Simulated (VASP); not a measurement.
# Si16Ni16H (a cell with a defect) in VASP: relaxation of the atoms with PBE

Aim: the relaxation of the atoms of Si16Ni16H (a cell with a defect) with PBE.

Everything below comes from runs of VASP 6.6.1. Logs are shortened: lines on timing, memory, paths and dates and some standing lists are left out, and cuts for length are marked.

### Step 1. The cell of the first run

The cell holds a defect, 33 atoms: a = 8.324 Å, b = 8.324 Å, c = 8.324 Å, α = 103.76°, β = 131.83°, γ = 95.47°.

### Step 2. Relaxation of the atoms, PBE

Contents of INCAR:

```
SYSTEM = Si16Ni16H
PREC = Accurate
ENCUT = 450
EDIFF = 1E-7
ISMEAR = 1
SIGMA = 0.1
LREAL = Auto
LASPH = .TRUE.
NELM = 120
ALGO = Normal
ISIF = 2
LWAVE = .FALSE.
LCHARG = .FALSE.
GGA = PE
IBRION = 2
NSW = 90
EDIFFG = -0.02
GGA_COMPAT = .FALSE.
NELMIN = 4
```

Contents of KPOINTS:

```
Automatic mesh
0
G
  1 1 1
  0 0 0
```

Contents of POSCAR:

```
Si16Ni16H
1.0
   -5.1384090200      3.3970617200      5.5985037800
    5.1384090200     -3.3970617200      5.5985037800
    5.1384090200      3.3970617200     -5.5985037800
Si Ni H
16 16 1
Direct
    0.1679712600      0.2074624000      0.7898260500
    0.1679189600      0.7033717900      0.2854528300
    0.6679683800      0.2074541400      0.2898632200
    0.6679189600      0.7033717900      0.7854528300
    0.3323246800      0.2929771500      0.2110152000
    0.3320810400      0.7966282100      0.7145471700
    0.8313391600      0.2917703800      0.7108026200
    0.8320810400      0.7966282100      0.2145471700
    0.3320810400      0.1175338600      0.5354528300
    0.3333103600      0.6195260000      0.0429206100
    0.8271110200      0.1179500800      0.0332420700
    0.8269368500      0.6194979700      0.5365491900
    0.1679189600      0.3824661400      0.4645471700
    0.1698777700      0.8821828000      0.9626349400
    0.6694853300      0.3818399000      0.9627231900
    0.6705104600      0.8808331800      0.4607242400
    0.4692867000      0.0984900700      0.8792033700
    0.4692867000      0.5984900700      0.3792033700
    0.9681206000      0.0971386800      0.3793958800
    0.9689700500      0.5983327200      0.8797402500
    0.0307133000      0.4015099300      0.1207966300
    0.0307133000      0.9015099300      0.6207966300
    0.5340453000      0.4032112100      0.6217075100
    0.5323766000      0.9027259700      0.1195692700
    0.0313964700      0.4090181200      0.6279116100
    0.0307133000      0.9099166700      0.1292033700
    0.5328196000      0.4136539800      0.1312034000
    0.5307133000      0.9099166700      0.6292033700
    0.4678842100      0.0877389800      0.3692334400
    0.4692867000      0.5900833300      0.8707966300
    0.9688985600      0.0877450500      0.8702468400
    0.9692867000      0.5900833300      0.3707966300
    0.1709990000      0.8937240000      0.4727250000
```

Potentials or basis: VASP PAW PBE potentials, release 64 (Si, Ni, H).

Command:

```bash
cat potpaw_PBE.64/Si/POTCAR potpaw_PBE.64/Ni/POTCAR potpaw_PBE.64/H/POTCAR > POTCAR
mpirun -np 8 vasp_gam > vasp.out
```

OUTCAR:

```text
SYSTEM = Si16Ni16H
   PREC = Accurate
   ENCUT = 450
   EDIFF = 1E-7
   ISMEAR = 1
   LREAL = Auto
   LASPH = .TRUE.
   NELM = 120
   ISIF = 2
   GGA = PE
   IBRION = 2
   NSW = 90
   EDIFFG = -0.02
   NELMIN = 4

 ion  position               nearest neighbor table
   1  0.168  0.207  0.790-  25 2.31  22 2.32  27 2.33  31 2.38  19 2.43  17 2.44   5 2.63   7 2.63
                            10 3.15
   2  0.168  0.703  0.285-  33 1.92  21 2.29  28 2.33  26 2.33  32 2.39  20 2.40  18 2.41   8 2.68
                             6 2.68  10 3.11
   3  0.668  0.207  0.290-  25 2.31  24 2.31  27 2.33  29 2.38  19 2.43  17 2.44   5 2.63   7 2.63
                            12 3.15
   4  0.668  0.703  0.785-  23 2.27  26 2.33  28 2.33  30 2.39  20 2.40  18 2.41   6 2.68   8 2.68
                            12 3.11
   5  0.332  0.293  0.211-  18 2.31  31 2.32  29 2.32  27 2.39  23 2.43  21 2.43   3 2.63   1 2.63
                            14 3.13
   6  0.332  0.797  0.715-  33 1.97  17 2.29  32 2.33  30 2.33  28 2.39  24 2.39  22 2.41   4 2.68
                             2 2.68  14 3.13
   7  0.831  0.292  0.711-  29 2.32  31 2.32  20 2.32  25 2.40  23 2.42  21 2.43   3 2.63   1 2.63
                            16 3.14
   8  0.832  0.797  0.215-  33 1.97  19 2.28  32 2.33  30 2.33  26 2.39  24 2.40  22 2.41   4 2.68
                             2 2.68  16 3.11
   9  0.332  0.118  0.535-  33 1.92  29 2.29  17 2.33  19 2.33  28 2.41  26 2.41  23 2.41  15 2.67
[... 32 lines left out ...]
                            30 2.71  32 2.71
  26  0.031  0.910  0.129-  14 2.31   4 2.33   2 2.33   8 2.39   9 2.41  11 2.43  20 2.66  19 2.66
                            31 2.70  29 2.70
  27  0.533  0.414  0.131-  15 2.31   1 2.33   3 2.33   5 2.39  12 2.40  10 2.40  18 2.65  17 2.68
                            32 2.69  30 2.70
  28  0.531  0.910  0.629-   2 2.33   4 2.33  16 2.33   6 2.39  11 2.40   9 2.41  17 2.66  18 2.66
                            29 2.70  31 2.71
  29  0.468  0.088  0.369-   9 2.29   7 2.32   5 2.32   3 2.38  14 2.40  16 2.42  24 2.66  23 2.68
                            26 2.70  28 2.70
  30  0.469  0.590  0.871-   6 2.33   8 2.33  10 2.33   4 2.39  13 2.41  15 2.42  24 2.66  23 2.67
                            27 2.70  25 2.71
  31  0.969  0.088  0.870-  11 2.31   7 2.32   5 2.32   1 2.38  14 2.40  16 2.42  22 2.65  21 2.68
                            26 2.70  28 2.71
  32  0.969  0.590  0.371-   6 2.33   8 2.33  12 2.33   2 2.39  13 2.41  15 2.42  21 2.66  22 2.66
                            27 2.69  25 2.71
  33  0.171  0.894  0.473-   9 1.92   2 1.92   8 1.97   6 1.97

  LATTYP: Found a body centered orthorhombic cell.
 ALAT       =     6.7941234400
 B/A-ratio  =     1.5126039629
 C/A-ratio  =     1.6480429976

  Lattice vectors:

 A1 = (   5.1384090200,   3.3970617200,   5.5985037800)
 A2 = (  -5.1384090200,  -3.3970617200,   5.5985037800)
 A3 = (   5.1384090200,  -3.3970617200,  -5.5985037800)

Analysis of symmetry for initial positions (statically):
=====================================================================
 Subroutine PRICEL returns:
 Original cell was already a primitive cell.
[... 192 lines left out ...]
 non-spin polarized calculation
 Methfessel and Paxton  Order N= 1 SIGMA  =   0.10
  energy-cutoff  :      450.00
  volume of cell :      390.90
 maximum number of plane-waves:      4235
 NGX is ok and might be reduce to    60
   NGX = 29   NGY = 29   NGZ = 29

--------------------------------------- Ionic step        1  -------------------------------------------

 number of electron     225.0000032 magnetization

 Free energy of the ion-electron system (eV)
  ---------------------------------------------------
  ext. energy  EPLUGINS =         0.00000000
  ---------------------------------------------------
  free energy    TOTEN  =      -190.95967239 eV

  energy without entropy =     -190.92627335  energy(sigma->0) =     -190.94853937

------------------------ aborting loop because EDIFF is reached ----------------------------------------

  FORCE on cell =-STRESS in cart. coord.  units (eV):
  Direction    XX          YY          ZZ          XY          YZ          ZX
  --------------------------------------------------------------------------------------
  -------------------------------------------------------------------------------------
  Total        1.9590224    -17.3878620     15.8511006     -0.0454959      0.0260957      2.7483844
  in kB        8.0294521    -71.2676915     64.9689621     -0.1864740      0.1069584     11.2648127
  external PRESSURE =       0.5769076 kB  Pullay stress =       0.0000000 kB
[... 182 lines left out ...]
  FREE ENERGIE OF THE ION-ELECTRON SYSTEM (eV)
  ---------------------------------------------------
  free  energy   TOTEN  =      -191.1186223742 eV

  energy  without entropy=     -191.0791826170  energy(sigma->0) =     -191.10547579

[... ionic steps 4 to 36 ...]

--------------------------------------- Ionic step       37  -------------------------------------------

 number of electron     224.9999972 magnetization

------------------------ aborting loop because EDIFF is reached ----------------------------------------
[... 129 lines left out ...]
--------------------------------------- Ionic step       39  -------------------------------------------

 number of electron     224.9999972 magnetization

 Free energy of the ion-electron system (eV)
  ---------------------------------------------------
  ext. energy  EPLUGINS =         0.00000000
  ---------------------------------------------------
  free energy    TOTEN  =      -191.92797277 eV

  energy without entropy =     -191.90050688  energy(sigma->0) =     -191.91881748

 E-fermi :  10.6327     XC(G=0): -12.2056

 val. band max:       10.4096223018   @ k =   0.0000   0.0000   0.0000
 cond. band min:      10.6593712189   @ k =   0.0000   0.0000   0.0000
 fundamental gap:      0.2497489171
 Fermi energy:        10.6326756889

 k-point     1 :       0.0000    0.0000    0.0000
  band No.  band energies     occupation
      1      -2.7174      2.00000
      2      -0.8455      2.00000
      3      -0.7627      2.00000
      4      -0.0450      2.00000
      5       0.6177      2.00000
      6       0.7035      2.00000
[... 116 lines left out ...]
    123      12.4084     -0.00000
    124      12.4296     -0.00000
 [bands above 124 left out]

------------------------ aborting loop because EDIFF is reached ----------------------------------------

  FORCE on cell =-STRESS in cart. coord.  units (eV):
  Direction    XX          YY          ZZ          XY          YZ          ZX
  --------------------------------------------------------------------------------------
  -------------------------------------------------------------------------------------
  Total        4.2891021    -19.7599412     15.1411387     -0.0016175      0.0121474      1.9368337
  in kB       17.5797581    -80.9901411     62.0590387     -0.0066296      0.0497886      7.9385070
  external PRESSURE =      -0.4504481 kB  Pullay stress =       0.0000000 kB
[... 48 lines left out ...]
  FREE ENERGIE OF THE ION-ELECTRON SYSTEM (eV)
  ---------------------------------------------------
  free  energy   TOTEN  =      -191.9279727739 eV

  energy  without entropy=     -191.9005068838  energy(sigma->0) =     -191.91881748

 reached required accuracy - stopping structural energy minimisation
```

CONTCAR:

```text
Si16Ni16H
   1.00000000000000
    -5.1384090200000001    3.3970617200000000    5.5985037799999997
     5.1384090200000001   -3.3970617200000000    5.5985037799999997
     5.1384090200000001    3.3970617200000000   -5.5985037799999997
  Si              Ni              H
    16    16     1
Direct
     0.1643802304859081    0.2069698391277176    0.7925661147698417
     0.1542388876752837    0.6929694027592622    0.2887338730418881
     0.6654325806174562    0.2079290977564749    0.2924514167938178
     0.6641124561904482    0.7043091427086158    0.7901534270772808
     0.3284956693984879    0.2921964225436575    0.2136606411867466
     0.3259418948726612    0.7921552676083147    0.7138855312051945
[... 25 lines left out ...]
     0.9610146528643745    0.5856835883635603    0.3746783890757132
     0.3075929649741559    0.9217577876260964    0.3639861238991078

  0.00000000E+00  0.00000000E+00  0.00000000E+00
  0.00000000E+00  0.00000000E+00  0.00000000E+00
  0.00000000E+00  0.00000000E+00  0.00000000E+00
  0.00000000E+00  0.00000000E+00  0.00000000E+00
  0.00000000E+00  0.00000000E+00  0.00000000E+00
  0.00000000E+00  0.00000000E+00  0.00000000E+00
[... 25 lines left out ...]
  0.00000000E+00  0.00000000E+00  0.00000000E+00
  0.00000000E+00  0.00000000E+00  0.00000000E+00
```

Run time: 14 min. Hardware: 8 MPI ranks of AMD EPYC 7R13 (Zen 3), shared host; peak memory 0.19 GiB.

Results:

```
Free energy                  : -191.9280 eV
Energy gained by relaxing    : 29.3 meV/atom
Ionic steps                  : 39
Pressure after relaxing      : 0.0 GPa
Largest force after relaxing : 0.014 eV/Å
Band gap on the k mesh       : zero (an odd number of electrons rules out a gap without spin polarisation)
```

Forces in eV/Å, atoms in the order of the input:
```
Si  -0.001  0.000 -0.004
Si  -0.006  0.000 -0.006
Si   0.001  0.001 -0.001
Si   0.001  0.000 -0.003
Si  -0.002 -0.002 -0.001
Si  -0.002 -0.002  0.000
Si   0.001  0.002  0.000
Si   0.000  0.002  0.000
Si  -0.002 -0.001 -0.002
Si  -0.002  0.000  0.002
Si   0.005  0.000 -0.005
Si  -0.009  0.001  0.001
Si   0.000  0.000  0.006
Si   0.004  0.001 -0.003
Si  -0.002 -0.001  0.006
Si   0.003  0.001 -0.002
Ni   0.000  0.002 -0.001
Ni  -0.001 -0.001  0.001
Ni  -0.002 -0.002  0.000
Ni  -0.005  0.000  0.001
Ni   0.000 -0.001  0.007
Ni   0.006 -0.002  0.003
Ni   0.006 -0.001  0.005
Ni   0.006  0.000  0.003
Ni   0.003  0.004  0.002
Ni   0.004  0.002  0.001
Ni   0.001 -0.002  0.002
Ni   0.004 -0.001 -0.001
Ni  -0.004 -0.001 -0.003
Ni  -0.007 -0.001  0.004
Ni  -0.002  0.001  0.003
Ni  -0.004  0.000  0.001
H    0.003  0.001 -0.014
```

The path:
| step | energy change (eV) | largest force (eV/Å) | pressure (GPa) |
| --- | --- | --- | --- |
| 1 | 0.0000 | 0.7230 | 0.06 |
| 2 | -0.1416 | 0.4731 | -0.20 |
| 3 | -0.1589 | 0.4827 | -0.26 |
| 4 | -0.1999 | 0.5211 | -0.33 |
| 5 | -0.2326 | 0.5593 | -0.43 |
| 6 | -0.2675 | 0.5924 | -0.43 |
| 7 | -0.3322 | 0.5502 | -0.41 |
| 8 | -0.3865 | 0.5432 | -0.39 |
| 9 | -0.4836 | 0.7021 | -0.26 |
| 10 | -0.5604 | 0.7013 | -0.22 |
| 11 | -0.6482 | 0.5555 | 0.00 |
| 12 | -0.6512 | 0.4953 | 0.08 |
| 13 | -0.7276 | 0.3438 | 0.14 |
| 14 | -0.7445 | 0.4063 | 0.21 |
| 15 | -0.7924 | 0.1706 | 0.18 |
| 16 | -0.8006 | 0.2565 | 0.17 |
| 17 | -0.8290 | 0.2087 | 0.08 |
| 18 | -0.8357 | 0.2167 | 0.03 |
| 19 | -0.8553 | 0.2628 | -0.05 |
| 20 | -0.8557 | 0.2734 | -0.06 |
| 21 | -0.8675 | 0.2499 | -0.09 |
| 22 | -0.8675 | 0.2445 | -0.08 |
| 23 | -0.8815 | 0.1858 | -0.08 |
| 24 | -0.8947 | 0.2351 | -0.06 |
| 25 | -0.9069 | 0.1896 | -0.06 |
| 26 | -0.9308 | 0.1697 | -0.01 |
| 27 | -0.8862 | 0.4433 | 0.14 |
| 28 | -0.9335 | 0.2150 | 0.00 |
| 29 | -0.9482 | 0.1600 | -0.01 |
| 30 | -0.9534 | 0.1341 | -0.01 |
| 31 | -0.9610 | 0.0816 | -0.03 |
| 32 | -0.9630 | 0.0755 | -0.04 |
| 33 | -0.9657 | 0.0355 | -0.05 |
| 34 | -0.9661 | 0.0477 | -0.04 |
| 35 | -0.9674 | 0.0306 | -0.05 |
| 36 | -0.9675 | 0.0287 | -0.05 |
| 37 | -0.9681 | 0.0209 | -0.05 |
| 38 | -0.9681 | 0.0212 | -0.05 |
| 39 | -0.9683 | 0.0144 | -0.05 |

Final structure:
```
Si Ni H
1.0
    -5.13841    3.39706    5.59850
     5.13841   -3.39706    5.59850
     5.13841    3.39706   -5.59850
Si Ni H
16 16 1
Direct
  0.16438 0.20697 0.79257
  0.15424 0.69297 0.28873
  0.66543 0.20793 0.29245
  0.66411 0.70431 0.79015
  0.32850 0.29220 0.21366
  0.32594 0.79216 0.71389
  0.82854 0.29220 0.71366
  0.82827 0.79215 0.21621
  0.33061 0.13463 0.55410
  0.32646 0.61740 0.04088
  0.82699 0.11760 0.04061
  0.82609 0.61904 0.54293
  0.16150 0.38165 0.46239
  0.16340 0.88014 0.96029
  0.66930 0.38169 0.97024
  0.66982 0.88014 0.46669
  0.46461 0.09651 0.88384
  0.46309 0.59707 0.38297
  0.96270 0.09651 0.38193
  0.96409 0.59711 0.88402
  0.02669 0.39588 0.11921
  0.02925 0.90197 0.62277
  0.52848 0.40246 0.62404
  0.52774 0.90119 0.12342
  0.02858 0.41217 0.63432
  0.02687 0.90858 0.13123
  0.52778 0.41219 0.13355
  0.52730 0.90858 0.63163
  0.46534 0.09056 0.37524
  0.46391 0.58750 0.87362
  0.96372 0.08590 0.87214
  0.96101 0.58568 0.37468
  0.30759 0.92176 0.36399
```

Caveat: the k points lie up to 1.08 Å⁻¹ apart, too coarse for converged energies and pressures of a metal; an odd number of electrons without spin polarisation forces a metal; a magnetic or distorted state may lie lower.

The gap in the log of VASP goes by the Fermi energy; the results here count the filled bands.